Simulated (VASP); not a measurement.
GaAs: relaxation of cell and atoms with PBE

The system is GaAs.

```
Ga As
1.0
     0.00000    2.87225    2.87225
     2.87225    0.00000    2.87225
     2.87225    2.87225    0.00000
Ga As
1 1
Direct
  0.00000 0.00000 0.00000
  0.25000 0.25000 0.25000
```

* Program: VASP 6.6.1
* Task: relaxation of cell and atoms
* Functional: PBE
* Potentials or basis: VASP PAW PBE potentials, release 64 (Ga_d, As)
* Cutoff: 500 eV
* k mesh: 8 × 8 × 8
* Occupations: gaussian, width 0.05 eV
* Spin: no spin polarisation
* Dipole correction: no
* Further INCAR settings: ALGO = Normal; EDIFF = 1e-07; IBRION = 2; EDIFFG = -0.003; NSW = 80; ISIF = 3

```yaml
Relaxed_volume: 23.76 Å³/atom
Relaxed_cell: a = 4.066 Å, b = 4.066 Å, c = 4.066 Å, α = 60.00°, β = 60.00°, γ = 60.00°
Space_group_after_relaxing_to_0.1_Å: F-43m (No. 216)
Energy_gained_by_relaxing: 0.0 meV/atom
Ionic_steps: 3
Pressure_after_relaxing: 0.0 GPa
Band_gap_on_the_k_mesh: 0.15 eV
```

Final structure:
```
Ga As
1.0
     0.00000    2.87483    2.87483
     2.87483    0.00000    2.87483
     2.87483    2.87483    0.00000
Ga As
1 1
Cartesian
  0.0000 0.0000 0.0000
  1.4374 1.4374 1.4374
```

Levels at points of the mesh, in eV from the valence-band top:
| k point | band 6 | band 7 | band 8 | band 9 | band 10 | band 11 | band 12 | band 13 |
| --- | --- | --- | --- | --- | --- | --- | --- | --- |
| (0.00, 0.00, 0.00) | -12.37 | 0.00 | 0.00 | 0.00 | 0.15 | 3.71 | 3.71 | 3.71 |
| (0.50, 0.00, 0.00) | -10.76 | -6.37 | -1.07 | -1.07 | 0.86 | 4.61 | 4.61 | 7.70 |
| (0.50, 0.50, 0.00) | -10.09 | -6.59 | -2.51 | -2.51 | 1.56 | 1.67 | 9.77 | 9.77 |

It took 47 s on 1 thread of Intel(R) Xeon(R) Processor (Emerald Rapids), on a shared host, peak memory 0.18 GiB.

Caveat: semilocal functionals underestimate gaps, and a narrow one can read as zero.
